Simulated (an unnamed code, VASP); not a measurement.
**AlNi3: VASP beside the unnamed code**

```
Al Ni
1.0
     0.00000    2.91034    2.68647
     2.91034    0.00000    2.68647
     2.91034    2.91034    0.00000
Al Ni
1 3
Direct
  0.50000 0.50000 0.50000
  0.25000 0.25000 0.25000
  0.00000 0.00000 0.00000
  0.75000 0.75000 0.75000
```

Change from the starting cell: strain +0.040 along x and y, -0.040 along z, atoms carried along.

Alike in both runs: task single point; functional PBEsol; k mesh 14 × 14 × 14; occupations gaussian, width 0.15 eV; no spin polarisation.

|  | VASP | unnamed code |
| --- | --- | --- |
| version | VASP 6.6.1 | unnamed code |
| potentials or method | VASP PAW PBE potentials, release 64 (Al, Ni) | scalar-relativistic, plane waves, PAW |
| plane-wave cutoff (eV) | 520 | 420 |
| valence electrons in the cell | 33 | 57 |

The unnamed code gave:

- gap on the k mesh at the Fermi level (eV): none
- pressure (GPa): -6.7
- traceless stress, the component that is largest in VASP (GPa): 0.80

Problem. What did VASP give for the same quantities?

Solution. gap on the k mesh at the Fermi level (eV): none; pressure (GPa): -6.6; traceless stress, the component that is largest in VASP (GPa): 0.89.

VASP's potentials were made for PBE, not for PBEsol. A gap of «none» marks a metal or a gap that the smearing closes. The functional is the same, so the differences come from potentials, cutoffs and numerics. VASP's potentials hold 33 valence electrons a cell and the unnamed code's 57, so a difference there can come from the potentials and not from the codes.

How long it took:

- unnamed code: 10 s of wall time on 2 threads of an Intel Xeon Platinum 8488C (Sapphire Rapids), started by `dft run input.yaml --threads 2 --pin off --max-ram 5120MiB --backend cpu --events-out ev --progress --plain --runs-dir out`.

Each run was timed once on a shared host, so it is rough. A time includes anything else that the run computed. The unnamed code was a development build.
